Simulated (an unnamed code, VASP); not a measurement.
# One calculation of KBr, two programs

Contents of INCAR:

```
PREC     = Accurate       # precision mode
ENCUT    = 500            # plane-wave cutoff, eV
EDIFF    = 1E-6           # SCF threshold, eV
ISMEAR   = 0              # smearing method
SIGMA    = 0.02           # smearing width, eV
LREAL    = False          # projectors in reciprocal space
LASPH    = True           # aspherical terms in the spheres
NELM     = 120            # most SCF steps
ALGO     = Normal         # electronic algorithm
ISIF     = 2              # what is computed and relaxed
LWAVE    = False          # write WAVECAR
LCHARG   = False          # write CHGCAR
GGA      = PE             # functional
NBANDS   = 15             # bands
GGA_COMPAT= False
```

The input KPOINTS:

```
Automatic mesh
0
Gamma
  6 6 6
```

The input POSCAR:

```
KBr
1.0
    0.0000000000      3.2925000000      3.2925000000
    3.2925000000      0.0000000000      3.2925000000
    3.2925000000      3.2925000000      0.0000000000
K Br
1 1
Direct
   -0.0068337130      0.0068337130      0.0068337130
    0.5000000000      0.5000000000      0.5000000000
```

Input for the unnamed code:

```yaml
crystal:
  lattice:
    - [0.0, 3.2925, 3.2925]
    - [3.2925, 0.0, 3.2925]
    - [3.2925, 3.2925, 0.0]
  atoms:
    - { symbol: K, position: [-0.006833713, 0.006833713, 0.006833713] }
    - { symbol: Br, position: [0.5, 0.5, 0.5] }
basis:
  ecutwfc: 420
kpoints:
  mp_grid: { grid: [6, 6, 6] }
hamiltonian:
  xc: pbe
scf:
  occupations: { method: gaussian, width: 0.02 }
output:
  forces: true
  stress: true
  eigenvalues: true
```

Change from the starting cell: one atom moved.

Alike in both runs: task single point; functional PBE; k mesh 6 × 6 × 6; occupations gaussian, width 0.02 eV; no spin polarisation.

```csv
,VASP,unnamed code
version,VASP 6.6.1,unnamed code
potentials or method,"VASP PAW PBE potentials, release 64 (K_sv, Br)","scalar-relativistic, plane waves, PAW"
plane-wave cutoff (eV),500,420
valence electrons in the cell,16,16
```

The unnamed code gave:

```
gap on the k mesh at the Fermi level (eV) : 4.45
least direct gap on the mesh (eV)         : 4.45
pressure (GPa)                            : 0.8
rms of the force components (eV/Å)        : 0.033
```

Problem. What did VASP give for the same quantities?

Solution. gap on the k mesh at the Fermi level (eV): 4.45; least direct gap on the mesh (eV): 4.45; pressure (GPa): 0.9; rms of the force components (eV/Å): 0.034.

Atom by atom the forces differ by 0.001 eV/Å (rms over components).
